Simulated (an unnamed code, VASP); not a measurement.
One calculation of Ta3AlN4, two programs

```xyz
8
Lattice="2.9487 0.0000 0.0000 0.0000 4.3444 0.0000 0.0000 0.0000 6.4435" Properties=species:S:1:pos:R:3 pbc="T T T"
Ta    0.0000    0.0000    0.0000
Ta    1.4744    2.1722    1.6103
Ta    1.4744    2.1722    4.8332
Al    0.0000    0.0000    3.2218
N     0.0000    2.1722    0.0000
N     1.4744    0.0000    1.8410
N     0.0000    2.1722    3.2218
N     1.4744    0.0000    4.6025
```

Alike in both runs: functional PBE; k mesh 6 × 4 × 4; occupations gaussian, width 0.1 eV; no spin polarisation.

The unnamed code relaxed the structure, and its values are those at the end. VASP's run is a single point on that final structure, the one shown.

|  | VASP | unnamed code |
| --- | --- | --- |
| version | VASP 6.6.1 | unnamed code |
| potentials or method | VASP PAW PBE potentials, release 64 (Ta_pv, Al, N) | scalar-relativistic, plane waves, PAW |
| plane-wave cutoff (eV) | 520 | 420 |
| valence electrons in the cell | 56 | 62 |

|  | VASP | unnamed code | unnamed code less VASP |
| --- | --- | --- | --- |
| gap on the k mesh at the Fermi level (eV) | none | none | - |
| pressure (GPa) | 0.5 | 0.0 | -0.52 |
| rms of the force components (eV/Å) | 0.008 | 0.001 | -0.0078 |

A gap of «none» marks a metal or a gap that the smearing closes. With one functional, cell and mesh, what is left measures potentials, basis and numerics. VASP's potentials hold 56 valence electrons a cell and the unnamed code's 62, so a difference there can come from the potentials and not from the codes.

The k mesh is coarse, so the values compare programs but aren't converged. Spin-orbit coupling is off throughout.

Run times:

|  | unnamed code | VASP |
| --- | --- | --- |
| wall time | 178 s | not given |
| run on | 1 thread | 1 core |
| processor | Intel Xeon at 2.5 GHz (Skylake/Cascade Lake) | Intel Xeon 6975P-C (Granite Rapids) |
| launch command | `dft run input.yaml --threads 1 --pin off --max-ram 2560MiB --backend cpu --events-out ev --progress --plain --runs-dir out` | `mpirun -np 1 vasp_std > vasp.out` |

Each run was timed once on a shared host, so it is rough. The unnamed code's time covers its whole relaxation, of 10 steps. The unnamed code was a development build.
